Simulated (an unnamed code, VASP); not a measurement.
## Two plane-wave programs on WF

The input INCAR:

```
SYSTEM = WF
PREC     = Accurate       ! precision mode
ENCUT    = 600            ! plane-wave cutoff, eV
EDIFF    = 1E-7           ! SCF threshold, eV
ISMEAR   = -1             ! smearing method
SIGMA    = 0.05           ! smearing width, eV
LREAL    = .False.        ! projectors in reciprocal space
LASPH    = .True.         ! aspherical terms in the spheres
NELM     = 60             ! most SCF steps
ALGO     = Normal         ! electronic algorithm
ISIF     = 3              ! what is computed and relaxed
LWAVE    = .False.        ! write WAVECAR
LCHARG   = .False.        ! write CHGCAR
GGA      = PE             ! functional
IBRION   = 2              ! ionic algorithm
NSW      = 60             ! ionic steps
EDIFFG   = -0.01          ! ionic threshold
```

The input KPOINTS:

```
Automatic mesh
0
Gamma
  11 11 11
  0 0 0
```

POSCAR

```
WF
1.0
    1.3658900000      0.7886000000      5.0696000000
   -1.3658900000      0.7886000000      5.0696000000
    0.0000000000     -1.5771900000      5.0696000000
W F
1 1
Direct
    0.8141200000      0.8141200000      0.8141200000
    0.9371200000      0.9371200000      0.9371200000
```

Contents of input.yaml:

```yaml
crystal:
  lattice:
    - [1.36589, 0.7886, 5.0696]
    - [-1.36589, 0.7886, 5.0696]
    - [0.0, -1.57719, 5.0696]
  atoms:
    - { symbol: W, position: [0.81412, 0.81412, 0.81412] }
    - { symbol: F, position: [0.93712, 0.93712, 0.93712] }
hamiltonian:
  xc: pbe
  pseudopotentials: { kind: paw }
kpoints:
  mp_grid: { grid: [11, 11, 11] }
scf:
  occupations: { method: fermi_dirac, width: 0.05 }
output:
  forces: true
  stress: true
  eigenvalues: true
  write_density: true
  write_potential: true
  elf: true
  volumetric_format: npy
relax:
  f_tol: 0.01
  max_steps: 40
  cell: { stress_tol: 0.05 }
```

Alike in both runs: task relaxation of cell and atoms; functional PBE; k mesh 11 × 11 × 11; occupations fermi-dirac, width 0.05 eV; no spin polarisation.

```csv
,VASP,unnamed code
version,VASP 6.6.1,unnamed code
potentials or method,"VASP PAW PBE potentials, release 64 (W_sv, F)",unnamed-code PAW
plane-wave cutoff (eV),600,420
valence electrons in the cell,21,21
```

|  | VASP | unnamed code | unnamed code less VASP |
| --- | --- | --- | --- |
| gap on the k mesh at the Fermi level, each at its own relaxed structure (eV) | none | none | - |
| relaxed volume (Å³/atom) | 15.77 | 16.24 | +0.472 |
| relaxed length of the cell vector where the two differ most in proportion (Å) | 5.112 | 5.248 | +0.1359 |

A gap of «none» marks a metal or a gap that the smearing closes.

Spin-orbit coupling is off throughout. Noted on the unnamed code's run: the plane-wave basis is chosen anew once the cell has moved, so the energies of steps on either side of that aren't comparable.

Cost of the runs:

- unnamed code: 40 s of wall time on 2 threads of an Arm Neoverse V2, started by `dft run input.yaml --threads 2 --pin off --max-ram 5632MiB --backend cpu --events-out ev --progress --plain --runs-dir out`.

Each run was timed once on a shared host, so it is rough. The unnamed code's time covers its whole relaxation, of 9 steps. The unnamed code was a development build.
